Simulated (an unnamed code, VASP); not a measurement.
WS2 in VASP and in the unnamed code

INCAR

```
PREC = Accurate
ENCUT = 400
EDIFF = 1E-6
ISMEAR = 0
SIGMA = 0.04
LREAL = F
LASPH = T
NELM = 120
ALGO = Normal
ISIF = 2
LWAVE = F
LCHARG = F
LDIPOL = T
IDIPOL = 3
DIPOL = 0.5 0.5 0.653
GGA = CA
NBANDS = 20
GGA_COMPAT = F
NELMDL = -8
```

Contents of KPOINTS:

```
regular mesh
0
Gamma
  12 12 1
```

POSCAR

```
WS2
1.0
    3.1258061386      0.0000000000      0.0000000000
   -1.5629030693      2.7070275233      0.0000000000
    0.0000000000      0.0000000000     24.8940815887
S W
2 1
Direct
    0.3333333333      0.6666666667      0.5897064251
    0.3333333333      0.6666666667      0.7165071433
    1.0000000000      0.0000000000      0.6539947712
```

Input for the unnamed code:

```yaml
crystal:
  lattice:
    - [3.1258061386, 0.0, 0.0]
    - [-1.5629030693, 2.7070275233, 0.0]
    - [0.0, 0.0, 24.8940815887]
  atoms:
    - { symbol: S, position: [0.3333333333, 0.6666666667, 0.5897064251] }
    - { symbol: W, position: [1.0, 0.0, 0.6539947712] }
    - { symbol: S, position: [0.3333333333, 0.6666666667, 0.7165071433] }
basis:
  ecutwfc: 420
kpoints:
  mp_grid: { grid: [12, 12, 1] }
hamiltonian:
  xc: lda
  pseudopotentials: { kind: paw, paw: { folder: soft_1 } }
scf:
  occupations: { method: gaussian, width: 0.04 }
  n_extra_bands: 7
  max_iter: 160
output:
  forces: true
  eigenvalues: true
  write_density: true
  write_potential: true
  elf: true
  volumetric_format: npy
efield:
  axis: 3
  dipole_correction: true
```

Alike in both runs: task single point; functional LDA; k mesh 12 × 12 × 1; occupations gaussian, width 0.04 eV; no spin polarisation.

```csv
,VASP,unnamed code
version,VASP 6.6.1,unnamed code
potentials or method,"VASP PAW LDA potentials, release 64 (S, W_sv), cutoff 400 eV","scalar-relativistic, plane waves, PAW"
valence electrons in the cell,26,26
```

The unnamed code gave:

```
gap on the k mesh at the Fermi level (eV) : 1.94
least direct gap on the mesh (eV)         : 2.03
rms of the force components (eV/Å)        : 0.341
```

Q: Which values does VASP return?

A: gap on the k mesh at the Fermi level (eV): 1.95; least direct gap on the mesh (eV): 2.04; rms of the force components (eV/Å): 0.331.

LDA's correlation is that of Perdew and Zunger in VASP and of Perdew and Wang (1992) in the unnamed code. The unnamed code's warnings: xc potential rough in thin density.

Spin-orbit coupling is off throughout.

Time and hardware:

- unnamed code: 5.8 s of wall time on 2 threads of an Intel Xeon Platinum 8259CL (Skylake/Cascade Lake), started by `dft run input.yaml --threads 2 --pin off --max-ram 5120MiB --backend cpu --events-out ev --progress --plain --runs-dir out`.

Each run was timed once on a host shared with other jobs, which can slow it. A run may also have computed things that aren't shown. The unnamed code was a development build.
